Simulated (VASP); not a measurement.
# MoSeS in VASP: single point with PBEsol+D4

Aim: the single point of MoSeS with PBEsol+D4.

All numbers are computed with VASP 6.6.1; they aren't measurements. Logs are shortened: lines on timing, memory, paths and dates and some standing lists are left out, and cuts for length are marked.

## 1. The cell of the first run

The cell holds a slab with vacuum, 3 atoms: a = 3.218 Å, b = 3.218 Å, c = 24.760 Å, α = 90.00°, β = 90.00°, γ = 120.00°.

## 2. Single point, PBEsol+D4

The input, INCAR:

```
SYSTEM = MoSeS
  PREC = Accurate
  ENCUT = 400
  EDIFF = 1E-6
  ISMEAR = 0
  SIGMA = 0.04
  LREAL = .FALSE.
  LASPH = .TRUE.
  NELM = 120
  ALGO = Normal
  ISIF = 2
  LWAVE = .FALSE.
  LCHARG = .FALSE.
  LDIPOL = .TRUE.
  IDIPOL = 3
  DIPOL = 0.5 0.5 0.624
  GGA = PS
  IVDW = 13
  NBANDS = 20
  GGA_COMPAT = .FALSE.
  NELMDL = -8
```

The input, KPOINTS:

```
regular mesh
0
G
  12 12 1
  0 0 0
```

The input, POSCAR:

```
MoSeS
1.0
    3.2176700534      0.0000000000      0.0000000000
   -1.6088350267      2.7865840072      0.0000000000
    0.0000000000      0.0000000000     24.7600000000
S Mo Se
1 1 1
Direct
    0.3333333333      0.6666666667      0.5603764661
    0.0000000000      0.0000000000      0.6215798202
    0.3333333333      0.6666666667      0.6898015551
```

Potentials or basis: VASP PAW PBE potentials, release 64 (S, Mo_sv, Se).

Run with:

```console
$ cat potpaw_PBE.64/S/POTCAR potpaw_PBE.64/Mo_sv/POTCAR potpaw_PBE.64/Se/POTCAR > POTCAR
$ mpirun -np 1 vasp_std > vasp.out
```

OUTCAR:

```text
SYSTEM = MoSeS
   PREC = Accurate
   ENCUT = 400
   EDIFF = 1E-6
   ISMEAR = 0
   LREAL = .FALSE.
   LASPH = .TRUE.
   NELM = 120
   ISIF = 2
   GGA = PS
   IVDW = 13
   NELMDL = -8

 ion  position               nearest neighbor table
   1  0.333  0.667  0.560-   2 2.40   2 2.40   2 2.40
   2  0.000  0.000  0.622-   1 2.40   1 2.40   1 2.40   3 2.51   3 2.51   3 2.51
   3  0.333  0.667  0.690-   2 2.51   2 2.51   2 2.51

  LATTYP: Found a hexagonal cell.
 ALAT       =     3.2176700534
 C/A-ratio  =     7.6950089938

  Lattice vectors:

 A1 = (   3.2176700534,   0.0000000000,   0.0000000000)
 A2 = (  -1.6088350267,   2.7865840072,   0.0000000000)
 A3 = (   0.0000000000,   0.0000000000,  24.7600000000)

Analysis of symmetry for initial positions (statically):
=====================================================================
 Subroutine PRICEL returns:
 Original cell was already a primitive cell.

 Routine SETGRP: Setting up the symmetry group for a
 hexagonal supercell.

 Subroutine GETGRP returns: Found  6 space group operations
 (whereof  6 operations were pure point group operations)
 out of a pool of 24 trial point group operations.

The static configuration has the point symmetry C_3v.

Analysis of symmetry for dynamics (positions and initial velocities):
=====================================================================
 Subroutine PRICEL returns:
 Original cell was already a primitive cell.

 Routine SETGRP: Setting up the symmetry group for a
 hexagonal supercell.

 Subroutine GETGRP returns: Found  6 space group operations
 (whereof  6 operations were pure point group operations)
 out of a pool of 24 trial point group operations.

The dynamic configuration has the point symmetry C_3v.

 Subroutine INISYM returns: Found  6 space group operations
 (whereof  6 operations are pure point group operations),
 and found     1 'primitive' translations

----------------------------------------------------------------------------------------

                                     Primitive cell

  volume of cell :     222.0058

  direct lattice vectors                    reciprocal lattice vectors
     3.217670053  0.000000000  0.000000000     0.310783885  0.179431160  0.000000000
    -1.608835027  2.786584007  0.000000000     0.000000000  0.358862319  0.000000000
     0.000000000  0.000000000 24.760000000     0.000000000  0.000000000  0.040387722

  length of vectors
     3.217670053  3.217670053 24.760000000     0.358862319  0.358862319  0.040387722

  position of ions in fractional coordinates (direct lattice)
     0.333333333  0.666666667  0.560376466
     0.000000000  0.000000000  0.621579820
[... 83 lines left out ...]
   PSTRESS=    0.0 pullay stress
   NELECT =      26.0000    total number of electrons
   NUPDOWN=      -1.0000    fix difference up-down
   EMIN   =  10.00;   EMAX   =-10.00  energy-range for DOS
   EFERMI =   0.00;   METHOD = LEGACY
   ISMEAR =     0;   SIGMA  =   0.04  broadening in eV -4-tet -1-fermi 0-gaus
   EFERMI_NEDOS =   21; number of points for ismear=-14 and -15
   IALGO  =     38    algorithm
   IMIX   =      4    mixing-type and parameters
     AMIX     =   0.40;   BMIX     =  1.00
     AMIX_MAG =   1.60;   BMIX_MAG =  1.00
  volume/ion in A,a.u.               =      74.00       499.39
  Fermi-wavevector in a.u.,A,eV,Ry     =   0.800961  1.513596  8.728654  0.641538
  Thomas-Fermi vector in A             =   1.908356
   LORBIT       =      0    0 simple, 1 ext, 2 COOP (PROOUT), +10 PAW based schemes
   GGA     = PS    functional components
   LHFCALC =     F    Hartree Fock is set to
   AEXX    =    0.0000 exact exchange contribution
   IVDW    =    13    specifies the selected vdW correction
   LEPSILON=     F    determine dielectric tensor
   LRPA    =     F    only Hartree local field effects (RPA)
 non-spin polarized calculation
 Gauss-broadening in eV      SIGMA  =   0.04
  energy-cutoff  :      400.00
  volume of cell :      222.01
 maximum number of plane-waves:      4056
 NGX is ok and might be reduce to    24
   NGX = 11   NGY = 11   NGZ = 81

 dipolmoment           0.000000      0.000000      0.000020 electrons x Angstroem

 number of electron      25.9999997 magnetization

 dipolmoment           0.000000      0.000000     -0.034741 electrons x Angstroem

 Free energy of the ion-electron system (eV)
  ---------------------------------------------------
  ext. energy  EPLUGINS =         0.00000000
  ---------------------------------------------------
  free energy    TOTEN  =       -22.47839613 eV

  energy without entropy =      -22.47839613  energy(sigma->0) =      -22.47839613

 E-fermi :  -2.4435     XC(G=0):  -3.1836

 val. band max:       -2.6220302568   @ k =   0.3333   0.3333   0.0000
 cond. band min:      -0.9752680648   @ k =   0.3333   0.3333   0.0000
 fundamental gap:      1.6467621921
 Fermi energy:        -2.4434604253

 k-point     1 :       0.0000    0.0000    0.0000
  band No.  band energies     occupation
      1     -63.2811      2.00000
      2     -37.4910      2.00000
      3     -37.2670      2.00000
      4     -37.2670      2.00000
      5     -16.9468      2.00000
      6     -15.5649      2.00000
[... 426 lines left out ...]
     19       4.5937      0.00000
     20       6.8420      0.00000

------------------------ aborting loop because EDIFF is reached ----------------------------------------

 vacuum level on the upper side and lower side of the slab       (xc-potential included)        -0.351         0.334

  DFT-D4 for vdW energy calculation

  Edisp (eV):   -0.53162

  FORCE on cell =-STRESS in cart. coord.  units (eV):
  Direction    XX          YY          ZZ          XY          YZ          ZX
  --------------------------------------------------------------------------------------
  -------------------------------------------------------------------------------------
  Total      -0.90281    -0.90281     0.02538    -0.00000     0.00000     0.00000
  in kB      -6.51541    -6.51541     0.18319    -0.00000     0.00000     0.00000
  external pressure =       -4.28 kB  Pullay stress =        0.00 kB

 VOLUME and BASIS-vectors are now :
 -----------------------------------------------------------------------------
  energy-cutoff  :      400.00
  volume of cell :      222.01
      direct lattice vectors                 reciprocal lattice vectors
     3.217670053  0.000000000  0.000000000     0.310783885  0.179431160  0.000000000
    -1.608835027  2.786584007  0.000000000     0.000000000  0.358862319  0.000000000
     0.000000000  0.000000000 24.760000000     0.000000000  0.000000000  0.040387722

 POSITION                                       TOTAL-FORCE (eV/Angst)
 -----------------------------------------------------------------------------------
     -0.00000      1.85772     13.87492         0.000000      0.000000     -0.029334
      0.00000      0.00000     15.39032        -0.000000      0.000000     -0.022358
     -0.00000      1.85772     17.07949         0.000000     -0.000000      0.051692
 -----------------------------------------------------------------------------------
    total drift:                                0.000000     -0.000000     -0.000303

  FREE ENERGIE OF THE ION-ELECTRON SYSTEM (eV)
  ---------------------------------------------------
  free  energy   TOTEN  =       -23.0100168228 eV

  energy  without entropy=      -23.0100168228  energy(sigma->0) =      -23.01001682

 vacuum level on the upper side and lower side of the slab         2.715         3.416
```

stdout:

```text
POSCAR found type information on POSCAR S MoSe
 POSCAR found :  3 types and       3 ions
 scaLAPACK will be used
 -----------------------------------------------------------------------------
|                                                                             |
|                                                                             |
|     You enforced a specific xc type in the INCAR file but a different       |
|     I HOPE YOU KNOW WHAT YOU ARE DOING!                                     |
|                                                                             |
 -----------------------------------------------------------------------------

 LDA part: xc-table for (Slater+PW92), standard interpolation
 POSCAR, INCAR and KPOINTS ok, starting setup
 FFT: planning ... GRIDC
 FFT: planning ... GRID_SOFT
 FFT: planning ... GRID
 WAVECAR not read
 entering main loop
```

Run time: 3.1 min. Hardware: 1 thread of Intel Xeon 8259CL, shared host; peak memory 0.3 GiB.

What came out:

| Quantity | Value |
| --- | --- |
| Free energy | -23.0100 eV |
| Largest force | 0.052 eV/Å |
| Band gap on the k mesh | 1.65 eV |
| Dispersion energy per atom | -0.177 eV |

Forces on the atoms (eV/Å):
```
S    0.000  0.000 -0.029
Mo   0.000  0.000 -0.022
Se   0.000  0.000  0.052
```

Caveat: the PAW data sets were made with another functional, which shifts forces and pressure a little.
